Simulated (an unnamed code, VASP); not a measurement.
## One calculation of SbPt, two programs

```
CELL_PARAMETERS angstrom
0.00000 2.81852 2.81852
2.81852 0.00000 2.81852
2.81852 2.81852 0.00000
ATOMIC_POSITIONS crystal
Pt 0.00000 0.00000 0.00000
Sb 0.50000 0.50000 0.50000
```

Alike in both runs: task relaxation of cell and atoms; functional PBE; k mesh 6 × 6 × 6; occupations methfessel-paxton of order 1, width 0.0709 eV; no spin polarisation.

```csv
,VASP,unnamed code
version,VASP 6.6.1,unnamed code
potentials or method,"VASP PAW PBE potentials, release 64 (Pt, Sb), cutoff 500 eV",PAW plane waves
valence electrons in the cell,15,33
```

VASP gave:

- gap on the k mesh at the Fermi level, each at its own relaxed structure (eV): none
- relaxed volume (Å³/atom): 21.25
- relaxed length of the cell vector where the two differ most (Å): 3.917

Q: Estimate the unnamed code's values.

A: gap on the k mesh at the Fermi level, each at its own relaxed structure (eV): none; relaxed volume (Å³/atom): 21.32; relaxed length of the cell vector where the two differ most (Å): 3.921.

A gap of «none» marks a metal or a gap that the smearing closes. VASP's potentials hold 15 valence electrons a cell and the unnamed code's 33, so a difference there can come from the potentials and not from the codes.

Neither program's run includes spin-orbit coupling.

Run times:

- unnamed code: 5.4 s of wall time on 1 thread of an Arm Neoverse V2, started by `dft run input.yaml --threads 1 --pin off --max-ram 2560MiB --backend cpu --events-out ev --progress --plain --runs-dir out`.

Each run was timed once on a host shared with other jobs, which can slow it. The unnamed code's time covers its whole relaxation, of 6 steps. The unnamed code was a development build. These times show the scale of the cost.
